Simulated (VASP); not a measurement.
# Y in VASP: further runs

Y is run at these levels: PBEsol; tasks: relaxation of cell and atoms, single point.

Everything below comes from runs of VASP 6.6.1. Logs are shortened: lines on timing, memory, paths and dates and some standing lists are left out, and cuts for length are marked.

**1. The cell of the first run**

The structure is trigonal, space group R-3m (No. 166). Conventional cell: a = 5.558 Å, b = 5.558 Å, c = 3.508 Å, α = 90.00°, β = 90.00°, γ = 120.00°. Within 4.5 Å of Y (site symmetry -3m) lie 14 Y at 3.42 to 3.97 Å.

**2. Relaxation of cell and atoms, PBEsol**

INCAR

```
PREC = Accurate ; ENCUT = 500
EDIFF = 1E-7 ; ISMEAR = 0
SIGMA = 0.1 ; LREAL = False
LASPH = True ; NELM = 120
ALGO = Normal ; ISIF = 3
LWAVE = False ; LCHARG = False
GGA = PS ; IBRION = 2
NSW = 90 ; EDIFFG = -0.04
GGA_COMPAT = False ; NELMIN = 4
```

KPOINTS

```
regular mesh
0
Gamma
  6 6 6
```

POSCAR

```
Y
1.0
    2.7789863006      1.6044484887      1.1693488869
   -2.7789863006      1.6044484887      1.1693488869
    0.0000000000     -3.2088969775      1.1693488869
Y
1
Direct
    0.5000000000      0.5000000000      0.5000000000
```

Potentials or basis: VASP PAW PBE potentials, release 64 (Y_sv).

Launch:

```console
cat potpaw_PBE.64/Y_sv/POTCAR > POTCAR
mpirun -np 1 vasp_std > vasp.out
```

OUTCAR:

```text
PREC = Accurate
   ENCUT = 500
   EDIFF = 1E-7
   ISMEAR = 0
   LREAL = False
   LASPH = True
   NELM = 120
   ISIF = 3
   GGA = PS
   IBRION = 2
   NSW = 90
   EDIFFG = -0.04
   NELMIN = 4

 ion  position               nearest neighbor table
   1  0.500  0.500  0.500-

  LATTYP: Found a trigonal (rhomboedric) cell.
 ALAT       =     3.4153179400
 COS(alpha) =    -0.3241601950

  Lattice vectors:

 A1 = (   2.7789863006,   1.6044484887,   1.1693488869)
 A2 = (  -2.7789863006,   1.6044484887,   1.1693488869)
 A3 = (   0.0000000000,  -3.2088969775,   1.1693488869)

Analysis of symmetry for initial positions (statically):
=====================================================================
 Subroutine PRICEL returns:
 Original cell was already a primitive cell.

 Routine SETGRP: Setting up the symmetry group for a
 trigonal (rhombohedral) supercell.

 Subroutine GETGRP returns: Found 12 space group operations
 (whereof 12 operations were pure point group operations)
 out of a pool of 12 trial point group operations.

The static configuration has the point symmetry D_3d.

Analysis of symmetry for dynamics (positions and initial velocities):
=====================================================================
 Subroutine PRICEL returns:
 Original cell was already a primitive cell.

 Routine SETGRP: Setting up the symmetry group for a
 trigonal (rhombohedral) supercell.

 Subroutine GETGRP returns: Found 12 space group operations
 (whereof 12 operations were pure point group operations)
 out of a pool of 12 trial point group operations.

The dynamic configuration has the point symmetry D_3d.

 Subroutine INISYM returns: Found 12 space group operations
 (whereof 12 operations are pure point group operations),
 and found     1 'primitive' translations

----------------------------------------------------------------------------------------

                                     Primitive cell

  volume of cell :      31.2829

  direct lattice vectors                    reciprocal lattice vectors
     2.778986301  1.604448489  1.169348887     0.179921722  0.103877855  0.285058922
    -2.778986301  1.604448489  1.169348887    -0.179921722  0.103877855  0.285058922
     0.000000000 -3.208896977  1.169348887     0.000000000 -0.207755709  0.285058922

  length of vectors
     3.415317940  3.415317940  3.415317940     0.352733644  0.352733644  0.352733644

  position of ions in fractional coordinates (direct lattice)
     0.500000000  0.500000000  0.500000000

  ion indices of the primitive-cell ions
   primitive index   ion index
                 1           1

----------------------------------------------------------------------------------------

 KPOINTS: regular mesh

Automatic generation of k-mesh.
 Grid dimensions read from file:
 generate k-points for:    6    6    6

 Generating k-lattice:

  Cartesian coordinates                     Fractional coordinates (reciprocal lattice)
     0.029986954  0.017312976  0.047509820     0.166666667  0.000000000  0.000000000
    -0.029986954  0.017312976  0.047509820     0.000000000  0.166666667  0.000000000
     0.000000000 -0.034625952  0.047509820     0.000000000  0.000000000  0.166666667

  Length of vectors
     0.058788941  0.058788941  0.058788941

  Shift w.r.t. Gamma in fractional coordinates (k-lattice)
     0.000000000  0.000000000  0.000000000

 Subroutine IBZKPT returns following result:
 ===========================================

 Found     32 irreducible k-points:

 Following reciprocal coordinates:
            Coordinates               Weight
  0.000000  0.000000  0.000000      1.000000
  0.166667 -0.000000  0.000000      6.000000
  0.333333  0.000000  0.000000      6.000000
  0.500000  0.000000 -0.000000      3.000000
  0.166667  0.166667 -0.000000      6.000000
  0.333333  0.166667  0.000000     12.000000
[... 16 lines left out ...]
  0.500000  0.500000  0.166667      6.000000
 -0.333333  0.500000  0.166667     12.000000
 [... further k-points ...]
   k-points           NKPTS =     32   k-points in BZ     NKDIM =     32   number of bands    NBANDS=      9
   number of dos      NEDOS =    301   number of ions     NIONS =      1
   total plane-waves  NPLWV =  21952
   dimension x,y,z NGX =    28 NGY =   28 NGZ =   28
   dimension x,y,z NGXF=    56 NGYF=   56 NGZF=   56
   ions per type =               1
   NGX,Y,Z   is equivalent  to a cutoff of  13.63, 13.63, 13.63 a.u.
   NGXF,Y,Z  is equivalent  to a cutoff of  27.26, 27.26, 27.26 a.u.
 SYSTEM =  unknown system
   PREC   = accura    normal or accurate (medium, high low for compatibility)
   ISTART =      0    job   : 0-new  1-cont  2-samecut
   ICHARG =      2    charge: 1-file 2-atom 10-const
   ISPIN  =      1    spin polarized calculation?
   LNONCOLLINEAR =      F non collinear calculations
   LSORBIT =      F    spin-orbit coupling
   LASPH  =      T    aspherical Exc in radial PAW
   ENCUT  =  500.0 eV  36.75 Ry    6.06 a.u.   6.23  6.23  6.23*2*pi/ulx,y,z
   NELM   =    120;   NELMIN=  4; NELMDL= -5     # of ELM steps
   EDIFF  = 0.1E-06   stopping-criterion for ELM
   LREAL  =      F    real-space projection
   EDIFFG = -.4E-01   stopping-criterion for IOM
   NSW    =     90    number of steps for IOM
   IBRION =      2    ionic relax: 0-MD 1-quasi-New 2-CG
   NFREE  =      1    steps in history (QN), initial steepest desc. (CG)
   ISIF   =      3    stress and relaxation
   ISYM   =      2    0-nonsym 1-usesym 2-fastsym
   POTIM  = 0.5000    time-step for ionic-motion
   TEBEG  =    0.0;   TEEND  =   0.0 temperature during run
   PSTRESS=    0.0 pullay stress
   NELECT =      11.0000    total number of electrons
   NUPDOWN=      -1.0000    fix difference up-down
   EMIN   =  10.00;   EMAX   =-10.00  energy-range for DOS
   EFERMI =   0.00;   METHOD = LEGACY
   ISMEAR =     0;   SIGMA  =   0.10  broadening in eV -4-tet -1-fermi 0-gaus
   EFERMI_NEDOS =   21; number of points for ismear=-14 and -15
   IALGO  =     38    algorithm
   IMIX   =      4    mixing-type and parameters
     AMIX     =   0.40;   BMIX     =  1.00
     AMIX_MAG =   1.60;   BMIX_MAG =  1.00
  volume/ion in A,a.u.               =      31.28       211.11
  Fermi-wavevector in a.u.,A,eV,Ry     =   1.155500  2.183578 18.166224  1.335180
  Thomas-Fermi vector in A             =   2.292128
   LORBIT       =      0    0 simple, 1 ext, 2 COOP (PROOUT), +10 PAW based schemes
   GGA     = PS    functional components
   LHFCALC =     F    Hartree Fock is set to
   AEXX    =    0.0000 exact exchange contribution
   IVDW    =     0    specifies the selected vdW correction
   LEPSILON=     F    determine dielectric tensor
   LRPA    =     F    only Hartree local field effects (RPA)
 conjugate gradient relaxation of ions
 non-spin polarized calculation
 Gauss-broadening in eV      SIGMA  =   0.10
  energy-cutoff  :      500.00
  volume of cell :       31.28
 maximum number of plane-waves:       802
 NGX is ok and might be reduce to    28

--------------------------------------- Ionic step        1  -------------------------------------------

 number of electron      11.0000000 magnetization

 Free energy of the ion-electron system (eV)
  ---------------------------------------------------
  ext. energy  EPLUGINS =         0.00000000
  ---------------------------------------------------
  free energy    TOTEN  =        -6.68845904 eV

  energy without entropy =       -6.67071564  energy(sigma->0) =       -6.67958734

------------------------ aborting loop because EDIFF is reached ----------------------------------------

  FORCE on cell =-STRESS in cart. coord.  units (eV):
  Direction    XX          YY          ZZ          XY          YZ          ZX
  --------------------------------------------------------------------------------------
  -------------------------------------------------------------------------------------
  Total        0.0720970      0.0720970     -0.1012221      0.0000000      0.0000000      0.0000000
  in kB        3.6924990      3.6924990     -5.1841601      0.0000000      0.0000000      0.0000000
  external PRESSURE =       0.7336126 kB  Pullay stress =       0.0000000 kB
[... 90 lines left out ...]
  energy  without entropy=       -6.6717305952  energy(sigma->0) =       -6.68097501

--------------------------------------- Ionic step        4  -------------------------------------------

 number of electron      11.0000000 magnetization

 Free energy of the ion-electron system (eV)
  ---------------------------------------------------
  ext. energy  EPLUGINS =         0.00000000
  ---------------------------------------------------
  free energy    TOTEN  =        -6.69029038 eV

  energy without entropy =       -6.67180306  energy(sigma->0) =       -6.68104672

 E-fermi :   3.3024     XC(G=0):  -9.7289

 val. band max:        3.3021105074   @ k =   0.5000   0.5000   0.1667
 cond. band min:       3.3080841681   @ k =  -0.1667   0.5000   0.1667
 fundamental gap:      0.0059736607
 Fermi energy:         3.3023952176

 k-point     1 :       0.0000    0.0000    0.0000
  band No.  band energies     occupation
      1     -39.3619      2.00000
      2     -19.0395      2.00000
      3     -19.0395      2.00000
      4     -19.0383      2.00000
      5      -1.6450      2.00000
      6       4.9534      0.00000
      7       4.9731      0.00000
      8       4.9731      0.00000
      9       7.0211      0.00000
[... 265 lines left out ...]
 k-point    24 :      -0.3333    0.5000    0.1667
  band No.  band energies     occupation
      1     -39.2548      2.00000
      2     -19.5610      2.00000
      3     -19.4147      2.00000
      4     -19.2030      2.00000
      5       2.3161      2.00000
      6       2.7149      2.00000
      7       4.0607      0.00000
      8       6.3521      0.00000
      9       7.4005      0.00000

 [... further k-points ...]

------------------------ aborting loop because EDIFF is reached ----------------------------------------

  FORCE on cell =-STRESS in cart. coord.  units (eV):
  Direction    XX          YY          ZZ          XY          YZ          ZX
  --------------------------------------------------------------------------------------
  -------------------------------------------------------------------------------------
  Total        0.0122720      0.0122720      0.0251795      0.0000000     -0.0000000      0.0000000
  in kB        0.6288099      0.6288099      1.2901788      0.0000000     -0.0000000      0.0000000
  external PRESSURE =       0.8492662 kB  Pullay stress =       0.0000000 kB
[... 16 lines left out ...]
  FREE ENERGIE OF THE ION-ELECTRON SYSTEM (eV)
  ---------------------------------------------------
  free  energy   TOTEN  =        -6.6902903756 eV

  energy  without entropy=       -6.6718030595  energy(sigma->0) =       -6.68104672

 reached required accuracy - stopping structural energy minimisation
```

Wall time 49 s (1 thread of Intel Xeon 8481C, shared host); peak memory 0.17 GiB.

What came out:

| Item | Value |
| --- | --- |
| Free energy | -6.6903 eV |
| Relaxed volume | 31.27 Å³/atom |
| Relaxed cell | a = 3.439 Å, b = 3.439 Å, c = 3.439 Å, α = 109.50°, β = 109.50°, γ = 109.50° |
| Space group after relaxing (to 0.1 Å) | Im-3m (No. 229) |
| Energy gained by relaxing | 1.8 meV/atom |
| Ionic steps | 4 |
| Pressure after relaxing | 0.1 GPa |
| Band gap on the k mesh | zero (an odd number of electrons rules out a gap without spin polarisation) |

Step by step:
| step | energy change (eV) | largest force (eV/Å) | pressure (GPa) | volume (Å³) |
| --- | --- | --- | --- | --- |
| 1 | 0.0000 | 0.0000 | 0.07 | 31.28 |
| 2 | -0.0009 | 0.0000 | 0.00 | 31.35 |
| 3 | -0.0018 | 0.0000 | -0.19 | 31.50 |
| 4 | -0.0018 | 0.0000 | 0.08 | 31.27 |

Final structure:
```xyz
1
Lattice="2.8084 1.6214 1.1445 -2.8084 1.6214 1.1445 0.0000 -3.2428 1.1445" Properties=species:S:1:pos:R:3 pbc="T T T"
Y     0.0000    0.0000    1.7167
```

Levels at points of the mesh, in eV from the Fermi level:
| k point | band 1 | band 2 | band 3 | band 4 | band 5 | band 6 | band 7 | band 8 | band 9 |
| --- | --- | --- | --- | --- | --- | --- | --- | --- | --- |
| (0.00, 0.00, 0.00) | -42.66 | -22.34 | -22.34 | -22.34 | -4.95 | 1.65 | 1.67 | 1.67 | 3.72 |
| (0.50, 0.00, 0.00) | -42.58 | -23.00 | -22.55 | -22.35 | -2.12 | 0.09 | 0.88 | 3.65 | 4.34 |
| (0.50, 0.50, 0.00) | -42.58 | -22.99 | -22.55 | -22.35 | -2.13 | 0.09 | 0.86 | 3.66 | 4.35 |
| (0.50, 0.50, 0.50) | -42.52 | -22.80 | -22.79 | -22.79 | -1.62 | -1.62 | 5.53 | 5.53 | 5.56 |

Caveat: the k points lie up to 0.37 Å⁻¹ apart in the final cell, too coarse for converged energies and pressures of a metal; the PAW data sets were made with another functional, which shifts forces and pressure a little.

**3. Single point, PBEsol**

INCAR

```
SYSTEM = Y
  PREC = Accurate
  ENCUT = 500
  EDIFF = 1E-6
  ISMEAR = 0
  SIGMA = 0.1
  LREAL = .FALSE.
  LASPH = .TRUE.
  NELM = 120
  ALGO = Normal
  ISIF = 2
  LWAVE = .FALSE.
  LCHARG = .FALSE.
  GGA = PS
  NBANDS = 12
  GGA_COMPAT = .FALSE.
```

KPOINTS

```
Automatic mesh
0
G
  6 6 6
  0 0 0
```

POSCAR

```
Y
1.0
    2.8166384100      1.6261869442      1.1402546514
   -2.8166384100      1.6261869442      1.1402546514
    0.0000000000     -3.2523738885      1.1402546514
Y
1
Direct
    0.5000000000      0.5000000000      0.5000000000
```

Potentials or basis: VASP PAW PBE potentials, release 64 (Y_sv).

Launch:

```console
cat potpaw_PBE.64/Y_sv/POTCAR > POTCAR
mpirun -np 1 vasp_std > vasp.out
```

Wall time 21 s (1 thread of Intel Xeon (Emerald Rapids), shared host); peak memory 0.17 GiB.

The run converged. Its results:

| Property | Result |
| --- | --- |
| Free energy | -6.6902 eV |
| Pressure | 0.0 GPa |
| Band gap on the k mesh | zero (an odd number of electrons rules out a gap without spin polarisation) |

Stress tensor (GPa, compression positive):
```
-0.11  0.00  0.00
 0.00 -0.11  0.00
 0.00  0.00  0.19
```

Levels at points of the mesh, in eV from the Fermi level:
```csv
k point,band 2,band 3,band 4,band 5,band 6,band 7,band 8,band 9
"(0.00, 0.00, 0.00)",-22.35,-22.35,-22.34,-4.94,1.60,1.69,1.69,3.71
"(0.50, 0.00, 0.00)",-23.00,-22.56,-22.35,-2.12,0.10,0.89,3.63,4.31
"(0.50, 0.50, 0.00)",-22.99,-22.55,-22.35,-2.13,0.08,0.84,3.67,4.36
"(0.50, 0.50, 0.50)",-22.81,-22.79,-22.79,-1.61,-1.61,5.50,5.50,5.60
```

Caveat: the k points lie up to 0.37 Å⁻¹ apart, too coarse for converged energies and pressures of a metal; the PAW data sets were made with another functional, which shifts forces and pressure a little.

**4. Single point, PBEsol**

INCAR

```
SYSTEM = Y
PREC = Accurate
ENCUT = 500
EDIFF = 1E-6
ISMEAR = 0
SIGMA = 0.1
LREAL = .False.
LASPH = .True.
NELM = 120
ALGO = Normal
ISIF = 2
LWAVE = .False.
LCHARG = .False.
GGA = PS
NBANDS = 12
GGA_COMPAT = .False.
```

KPOINTS

```
Automatic mesh
0
Gamma
  20 20 20
  0 0 0
```

POSCAR

```
Y
1.0
   -1.9861179843      1.9861179843      1.9861179843
    1.9861179843     -1.9861179843      1.9861179843
    1.9861179843      1.9861179843     -1.9861179843
Y
1
Direct
    0.0000000000      0.0000000000      0.0000000000
```

Launch:

```console
cat potpaw_PBE.64/Y_sv/POTCAR > POTCAR
mpirun -np 1 vasp_std > vasp.out
```

Run time: 55 s. Hardware: 1 thread of Intel Xeon (Emerald Rapids), shared host; peak memory 0.25 GiB.

Results (log left out):

* Free energy: -6.6963 eV
* Pressure: -0.1 GPa
* Band gap on the k mesh: zero (an odd number of electrons rules out a gap without spin polarisation)

Levels at points of the mesh, in eV from the Fermi level:
```tsv
k point	band 3	band 4	band 5	band 6	band 7	band 8
(0.00, 0.00, 0.00)	-22.33	-22.33	-4.91	1.69	1.69	1.69
(0.50, 0.00, 0.00)	-22.54	-22.33	-2.09	0.12	0.90	3.67
(0.50, 0.50, 0.50)	-22.78	-22.78	-1.58	-1.58	5.55	5.55
```

Caveat: the PAW data sets were made with another functional, which shifts forces and pressure a little.

**5. Single point, PBEsol**

INCAR

```
  PREC = Accurate
  ENCUT = 500
  EDIFF = 1E-6
  ISMEAR = 0
  SIGMA = 0.1
  LREAL = F
  LASPH = T
  NELM = 120
  ALGO = Normal
  ISIF = 2
  LWAVE = F
  LCHARG = T
  GGA = PS
  LELF = T
  LVHAR = T
  NBANDS = 24
  GGA_COMPAT = F
```

KPOINTS

```
Automatic mesh
0
Gamma
  6 6 4
```

POSCAR

```
Y
1.0
    5.5579726013      0.0000000001      0.0000000000
   -2.7789863007      4.8133454662      0.0000000000
    0.0000000000      0.0000000000      3.5080466607
Y
3
Direct
    0.3333861994      0.0000000000      0.3333333333
    0.0000000000      0.3333861994      0.6666666667
    0.6666138006      0.6666138006      0.0000000000
```

Launch:

```console
cat potpaw_PBE.64/Y_sv/POTCAR > POTCAR
mpirun -np 1 vasp_std > vasp.out
```

Run time: 52 s. Hardware: 1 thread of Intel Xeon 8481C, shared host; peak memory 0.24 GiB.

It converged, with:

| Quantity | Value |
| --- | --- |
| Free energy | -20.1007 eV |
| Pressure | 0.1 GPa |
| Band gap on the k mesh | zero (an odd number of electrons rules out a gap without spin polarisation) |

Stress tensor (GPa, compression positive):
```
 0.18  0.00  0.00
 0.00  0.18  0.00
 0.00  0.00 -0.19
```

Levels at points of the mesh, in eV from the Fermi level:
| k point | band 13 | band 14 | band 15 | band 16 | band 17 | band 18 | band 19 | band 20 | band 21 | band 22 |
| --- | --- | --- | --- | --- | --- | --- | --- | --- | --- | --- |
| (0.00, 0.00, 0.00) | -4.88 | -0.56 | -0.56 | -0.07 | -0.07 | -0.07 | -0.07 | 1.59 | 1.59 | 1.95 |
| (0.50, 0.00, 0.00) | -2.89 | -2.89 | -2.04 | 0.17 | 0.55 | 0.56 | 0.80 | 0.80 | 1.03 | 2.91 |
| (0.00, 0.00, 0.50) | -1.57 | -1.57 | -1.56 | -1.56 | -0.02 | -0.02 | -0.02 | -0.02 | 4.24 | 4.24 |
| (0.50, 0.00, 0.50) | -2.09 | -0.95 | -0.95 | -0.47 | -0.47 | 0.11 | 0.75 | 0.75 | 0.84 | 3.09 |

Caveat: the k points lie up to 0.45 Å⁻¹ apart, too coarse for converged energies and pressures of a metal; the PAW data sets were made with another functional, which shifts forces and pressure a little.

**6. Overview**

| task | cell | k mesh | gap on the mesh (eV) | pressure (GPa) |
| --- | --- | --- | --- | --- |
| relaxation of cell and atoms | relaxed from a = 3.415 Å, angles 108.9°, 1 atom, atomic positions A | 6 × 6 × 6 | none | 0.1 |
| single point | a = 3.446 Å, angles 109.6°, 1 atom, atomic positions A | 6 × 6 × 6 | none | 0.0 |
| single point | a = 3.440 Å, angles 109.5°, 1 atom, atomic positions A | 20 × 20 × 20 | none | -0.1 |
| single point | a = 5.558, b = 5.558, c = 3.508 Å, angles 90.0, 90.0, 120.0°, 3 atoms, atomic positions B | 6 × 6 × 4 | none | 0.1 |

Alike in all rows: level PBEsol; potentials or basis VASP PAW PBE potentials, release 64 (Y_sv); no spin polarisation; cutoff (eV) 500; smearing gaussian 0.1 eV.

Caveats: some runs use coarse meshes; the PAW data sets were made with another functional, which shifts forces and pressure a little.

Absolute energies hang on the potentials; compare differences alone.

The gap in the log of VASP goes by the Fermi energy; the results here count the filled bands.